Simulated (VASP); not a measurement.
# BaTiO3 (P1) in VASP: electric field gradients with PBE

Aim: the electric field gradients of BaTiO3 with PBE.

Everything below comes from runs of VASP 6.6.1. Logs are shortened: lines on timing, memory, paths and dates and some standing lists are left out, and cuts for length are marked.

## 1. The cell of the first run

The typed cell holds 5 atoms: a = 3.985 Å, b = 4.080 Å, c = 3.958 Å, α = 89.82°, β = 90.00°, γ = 87.59°.

## 2. Electric field gradients, PBE (equal xy, yz and zx shear strains of +3 %)

INCAR reads:

```
ALGO = Normal
EDIFF = 1E-8
ENCUT = 520
GGA = PE
ISIF = 2
ISMEAR = -1
LASPH = T
LCHARG = F
LEFG = T
LREAL = F
LWAVE = F
NBANDS = 28
NELM = 80
PREC = Accurate
SIGMA = 0.05
```

KPOINTS reads:

```
k-points
0
Gamma
  8 8 8
```

POSCAR reads:

```
BaTiO3
1.0
    3.9841000000      0.0597615000      0.0597615000
    0.0852427500      2.8797370000      2.8883557500
    0.0001312500     -2.7943630000      2.8032442500
Ba Ti O
1 1 3
Direct
    0.0000000000      0.0000000000      0.0000000000
    0.5000000000      0.5079000000      0.5079000000
    0.0000000000      0.4921000000      0.4921000000
    0.5000000000      0.5025100000      0.9937100000
    0.5000000000      0.9937100000      0.5025100000
```

Potentials or basis: VASP PAW PBE potentials, release 64 (Ba_sv, Ti_sv, O).

Started as:

```sh
cat potpaw_PBE.64/Ba_sv/POTCAR potpaw_PBE.64/Ti_sv/POTCAR potpaw_PBE.64/O/POTCAR > POTCAR
mpirun -np 1 vasp_std > vasp.out
```

OUTCAR:

```text
EDIFF = 1E-8
   ENCUT = 520
   GGA = PE
   ISIF = 2
   ISMEAR = -1
   LASPH = T
   LREAL = F
   NELM = 80
   PREC = Accurate

 ion  position               nearest neighbor table
   1  0.000  0.000  0.000-   4 2.78   4 2.80   5 2.80   3 2.80   5 2.80   5 2.81   5 2.82   3 2.84
                             3 2.84   3 2.89   4 2.90   4 2.92   2 3.39   2 3.42   2 3.42   2 3.46
   2  0.500  0.508  0.508-   4 1.92   5 1.98   3 1.99   3 2.00   4 2.04   5 2.10   1 3.39   1 3.42
                             1 3.42   1 3.46   1 3.49   1 3.51   1 3.52   1 3.56
   3  0.000  0.492  0.492-   2 1.99   2 2.00   1 2.80   1 2.84   1 2.84   1 2.89
   4  0.500  0.503  0.994-   2 1.92   2 2.04   1 2.78   1 2.80   1 2.90   1 2.92
   5  0.500  0.994  0.503-   2 1.98   2 2.10   1 2.80   1 2.80   1 2.81   1 2.82

  LATTYP: Found a triclinic cell.
 ALAT       =     5.8216490076
 B/A-ratio  =     0.6845133254
 C/A-ratio  =     0.6798951678
 COS(alpha) =     0.0000668019
 COS(beta)  =     0.0022046423
 COS(gamma) =     0.7140110686

  Lattice vectors:

 A1 = (  -4.0693427500,  -2.9394985000,  -2.9481172500)
 A2 = (  -3.9841000000,  -0.0597615000,  -0.0597615000)
 A3 = (  -0.0001312500,   2.7943630000,  -2.8032442500)

Analysis of symmetry for initial positions (statically):
=====================================================================
 Subroutine PRICEL returns:
 Original cell was already a primitive cell.

 Routine SETGRP: Setting up the symmetry group for a
 triclinic supercell.

 Subroutine GETGRP returns: Found  1 space group operations
 (whereof  1 operations were pure point group operations)
 out of a pool of  2 trial point group operations.

The static configuration has the point symmetry C_1 .

Analysis of symmetry for dynamics (positions and initial velocities):
=====================================================================
 Subroutine PRICEL returns:
 Original cell was already a primitive cell.

 Routine SETGRP: Setting up the symmetry group for a
 triclinic supercell.

 Subroutine GETGRP returns: Found  1 space group operations
 (whereof  1 operations were pure point group operations)
 out of a pool of  2 trial point group operations.

The dynamic configuration has the point symmetry C_1 .

 Subroutine INISYM returns: Found  1 space group operations
 (whereof  1 operations are pure point group operations),
 and found     1 'primitive' translations

----------------------------------------------------------------------------------------

                                     Primitive cell

  volume of cell :      64.2897

  direct lattice vectors                    reciprocal lattice vectors
     3.984100000  0.059761500  0.059761500     0.251109045 -0.003710971 -0.003710971
     0.085242750  2.879737000  2.888355750    -0.005203345  0.173719907  0.173169771
     0.000131250 -2.794363000  2.803244250     0.000008012 -0.178915241  0.178381128

  length of vectors
     3.984996322  4.079552727  3.958111029     0.251163881  0.245343536  0.252646967

  position of ions in fractional coordinates (direct lattice)
     0.000000000  0.000000000  0.000000000
     0.500000000  0.507900000  0.507900000
     0.000000000  0.492100000  0.492100000
     0.500000000  0.502510000  0.993710000
     0.500000000  0.993710000  0.502510000

  ion indices of the primitive-cell ions
   primitive index   ion index
                 1           1
                 2           2
                 3           3
                 4           4
                 5           5

----------------------------------------------------------------------------------------

 KPOINTS: k-points

Automatic generation of k-mesh.
 Grid dimensions read from file:
 generate k-points for:    8    8    8

 Generating k-lattice:

[... 52 lines left out ...]
   PREC   = accura    normal or accurate (medium, high low for compatibility)
   ISTART =      0    job   : 0-new  1-cont  2-samecut
   ICHARG =      2    charge: 1-file 2-atom 10-const
   ISPIN  =      1    spin polarized calculation?
   LNONCOLLINEAR =      F non collinear calculations
   LSORBIT =      F    spin-orbit coupling
   LASPH  =      T    aspherical Exc in radial PAW
   ENCUT  =  520.0 eV  38.22 Ry    6.18 a.u.   7.41  7.59  7.36*2*pi/ulx,y,z
   NELM   =     80;   NELMIN=  2; NELMDL= -5     # of ELM steps
   EDIFF  = 0.1E-07   stopping-criterion for ELM
   LREAL  =      F    real-space projection
   EDIFFG = 0.1E-06   stopping-criterion for IOM
   NSW    =      0    number of steps for IOM
   IBRION =     -1    ionic relax: 0-MD 1-quasi-New 2-CG
   NFREE  =      0    steps in history (QN), initial steepest desc. (CG)
   ISIF   =      2    stress and relaxation
   ISYM   =      2    0-nonsym 1-usesym 2-fastsym
   POTIM  = 0.5000    time-step for ionic-motion
   TEBEG  =    0.0;   TEEND  =   0.0 temperature during run
   PSTRESS=    0.0 pullay stress
   NELECT =      40.0000    total number of electrons
   NUPDOWN=      -1.0000    fix difference up-down
   EMIN   =  10.00;   EMAX   =-10.00  energy-range for DOS
   EFERMI =   0.00;   METHOD = LEGACY
   ISMEAR =    -1;   SIGMA  =   0.05  broadening in eV -4-tet -1-fermi 0-gaus
   EFERMI_NEDOS =   21; number of points for ismear=-14 and -15
   IALGO  =     38    algorithm
   IMIX   =      4    mixing-type and parameters
     AMIX     =   0.40;   BMIX     =  1.00
     AMIX_MAG =   1.60;   BMIX_MAG =  1.00
  volume/ion in A,a.u.               =      12.86        86.77
  Fermi-wavevector in a.u.,A,eV,Ry     =   1.397594  2.641070 26.575843  1.953269
  Thomas-Fermi vector in A             =   2.520835
   LORBIT       =      0    0 simple, 1 ext, 2 COOP (PROOUT), +10 PAW based schemes
   GGA     = PE    functional components
   LHFCALC =     F    Hartree Fock is set to
   AEXX    =    0.0000 exact exchange contribution
   IVDW    =     0    specifies the selected vdW correction
   LEPSILON=     F    determine dielectric tensor
   LRPA    =     F    only Hartree local field effects (RPA)
 non-spin polarized calculation
  energy-cutoff  :      520.00
  volume of cell :       64.29
 maximum number of plane-waves:      1753
 NGX is ok and might be reduce to    30

 number of electron      39.9999991 magnetization

 Free energy of the ion-electron system (eV)
  ---------------------------------------------------
  ext. energy  EPLUGINS =         0.00000000
  ---------------------------------------------------
  free energy    TOTEN  =       -39.91241110 eV

  energy without entropy =      -39.91241109  energy(sigma->0) =      -39.91241109

 E-fermi :   4.7380     XC(G=0): -11.2429

 val. band max:        3.8665995246   @ k =   0.5000   0.5000   0.5000
 cond. band min:       5.5601119423   @ k =   0.0000   0.0000   0.0000
 fundamental gap:      1.6935124177
 Fermi energy:         4.7379539531

 k-point     1 :       0.0000    0.0000    0.0000
  band No.  band energies     occupation
      1     -52.7966      2.00000
      2     -29.0271      2.00000
      3     -29.0220      2.00000
      4     -28.9890      2.00000
      5     -21.0127      2.00000
      6     -13.0932      2.00000
[... 733 lines left out ...]
     27      11.9634      0.00000
     28      12.3064      0.00000

 [... further k-points ...]

------------------------ aborting loop because EDIFF is reached ----------------------------------------

  FORCE on cell =-STRESS in cart. coord.  units (eV):
  Direction    XX          YY          ZZ          XY          YZ          ZX
  --------------------------------------------------------------------------------------
  -------------------------------------------------------------------------------------
  Total        1.8741279      1.6539360      1.3670275     -1.4726291     -1.1368897     -1.4730541
  in kB       46.7055552     41.2181036     34.0679947    -36.6997141    -28.3326782    -36.7103055
  external PRESSURE =      40.6638845 kB  Pullay stress =       0.0000000 kB

 VOLUME and BASIS-vectors are now :
 -----------------------------------------------------------------------------
  energy-cutoff  :      520.00
  volume of cell :       64.29
      direct lattice vectors                 reciprocal lattice vectors
     3.984100000  0.059761500  0.059761500     0.251109045 -0.003710971 -0.003710971
     0.085242750  2.879737000  2.888355750    -0.005203345  0.173719907  0.173169771
     0.000131250 -2.794363000  2.803244250     0.000008012 -0.178915241  0.178381128

 POSITION                                       TOTAL-FORCE (eV/Angst)
 -----------------------------------------------------------------------------------
      0.00000      0.00000      0.00000        -0.023241      0.002653      0.089114
      2.03541      0.07324      2.92064         0.045822      0.111321      0.171835
      0.04201      0.04201      2.80084         0.005017      0.007029      0.096032
      2.03502     -1.29981      4.26692        -0.007423     -0.066470     -0.124381
      2.07682      1.48731      4.30873        -0.020174     -0.054533     -0.232599
 -----------------------------------------------------------------------------------
    total drift:                                0.000046     -0.000449     -0.000052

  FREE ENERGIE OF THE ION-ELECTRON SYSTEM (eV)
  ---------------------------------------------------
  free  energy   TOTEN  =       -39.9124110951 eV

  energy  without entropy=      -39.9124110935  energy(sigma->0) =      -39.91241109

 Electric field gradients (V/A^2)
---------------------------------------------------------------------
 ion       V_xx      V_yy      V_zz      V_xy      V_xz      V_yz
---------------------------------------------------------------------
   1      -2.255     0.137     2.118    17.278    17.692     2.062
   2      -5.254     2.794     2.460    -5.398    -5.319    19.295
   3      24.148   -11.642   -12.505     3.848     3.885     4.834
   4     -12.334     5.666     6.668    -0.644    -0.638   -11.973
   5     -14.279     6.645     7.634     4.280     4.328    24.410
---------------------------------------------------------------------

 Electric field gradients after diagonalization (V/A^2)
 (convention: |V_zz| > |V_xx| > |V_yy|)
----------------------------------------------------------------------
 ion       V_xx      V_yy      V_zz     asymmetry (V_yy - V_xx)/ V_zz
----------------------------------------------------------------------
   1     -24.418    -0.959    25.377       0.924
   2     -16.669    -7.224    23.893       0.395
   3     -16.929    -8.144    25.073       0.350
   4     -12.458    -5.693    18.151       0.373
   5     -17.276   -15.073    32.349       0.068
----------------------------------------------------------------------

           NMR quadrupolar parameters

 Cq : quadrupolar parameter    Cq=e*Q*V_zz/h
 eta: asymmetry parameters     (V_yy - V_xx)/ V_zz
 Q  : nuclear electric quadrupole moment in mb (millibarn)
----------------------------------------------------------------------
 ion       Cq(MHz)       eta       Q (mb)
----------------------------------------------------------------------
   1       0.061       0.924       1.000
   2       0.058       0.395       1.000
   3       0.061       0.350       1.000
   4       0.044       0.373       1.000
   5       0.078       0.068       1.000
----------------------------------------------------------------------
```

It took 14 min on 1 thread of Intel Xeon 8259CL, shared host; peak memory 0.53 GiB.

What came out:

| Item | Value |
| --- | --- |
| Free energy | -39.9124 eV |
| Pressure | 4.1 GPa |
| Largest force | 0.240 eV/Å |
| Band gap on the k mesh | 1.69 eV (least direct gap 1.84 eV) |
| Largest electric field gradient by atom | Ba +25.4; Ti +23.9; O +25.1, +18.2, +32.3 V/Å² |

Forces on the atoms (eV/Å):
```
Ba  -0.023  0.003  0.089
Ti   0.046  0.111  0.172
O    0.005  0.007  0.096
O   -0.007 -0.066 -0.124
O   -0.020 -0.055 -0.233
```

Stress tensor (GPa, compression positive):
```
 4.67 -3.67 -3.67
-3.67  4.12 -2.83
-3.67 -2.83  3.41
```

Electric field gradients, principal values (V/Å²):
```tsv
atom	least	middle	greatest (by size)
1 Ba	-0.959	-24.418	25.377
2 Ti	-7.224	-16.669	23.893
3 O	-8.144	-16.929	25.073
4 O	-5.693	-12.458	18.151
5 O	-15.073	-17.276	32.349
```

Caveat: the cell differs from its parent crystal (equal xy, yz and zx shear strains of +3 %); the cell stands under pressure; without QUAD_EFG the Cq values of the log hold for a quadrupole moment of 1 mb, not for the nuclei; spin-orbit coupling is left out, which moves the levels of the heavy elements. A k mesh can miss the band edges.
